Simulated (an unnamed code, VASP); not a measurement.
Ge2Sb: VASP beside the unnamed code

```
Ge Sb
1.0
     5.77276    0.00000    0.00000
     0.00000    5.94854    0.00000
     0.00000    0.00000    3.88551
Ge Sb
4 2
Direct
  0.22500 0.82500 0.50000
  0.72500 0.67500 0.00000
  0.77500 0.17500 0.50000
  0.27500 0.32500 0.00000
  0.50000 0.50000 0.50000
  0.00000 0.00000 0.00000
```

Alike in both runs: task single point; functional PBE; k mesh 4 × 4 × 6; occupations gaussian, width 0.1 eV; no spin polarisation.

|  | VASP | unnamed code |
| --- | --- | --- |
| version | VASP 6.6.1 | unnamed code |
| potentials or method | VASP PAW PBE potentials, release 64 (Ge_d, Sb) | scalar-relativistic, plane waves, PAW |
| plane-wave cutoff (eV) | 520 | 420 |
| valence electrons in the cell | 66 | 86 |

|  | VASP | unnamed code | unnamed code less VASP |
| --- | --- | --- | --- |
| gap on the k mesh at the Fermi level (eV) | none | none | - |
| pressure (GPa) | 22.9 | 22.6 | -0.26 |
| traceless stress, the component that is largest in VASP (GPa) | 2.06 | 2.05 | -0.005 |
| rms of the force components (eV/Å) | 0.324 | 0.323 | -0.0017 |

Atom by atom the forces differ by 0.002 eV/Å (rms over components). A gap of «none» marks a metal or a gap that the smearing closes. With one functional, cell and mesh, what is left measures potentials, basis and numerics. VASP's potentials hold 66 valence electrons a cell and the unnamed code's 86, so a difference there can come from the potentials and not from the codes.

Neither program's run includes spin-orbit coupling.

Run times:

|  | VASP | unnamed code |
| --- | --- | --- |
| wall time | not given | 15 s |
| run on | 1 core | 1 thread |
| processor | virtual AMD Turin | Arm Neoverse V2 |
| launch command | `mpirun -np 1 vasp_std > vasp.out` | `dft run input.yaml --threads 1 --pin off --max-ram 2560MiB --backend cpu --events-out ev --progress --plain --runs-dir out` |

Each run was timed once on a shared host, so it is rough. A time includes anything else that the run computed. The unnamed code was a development build.
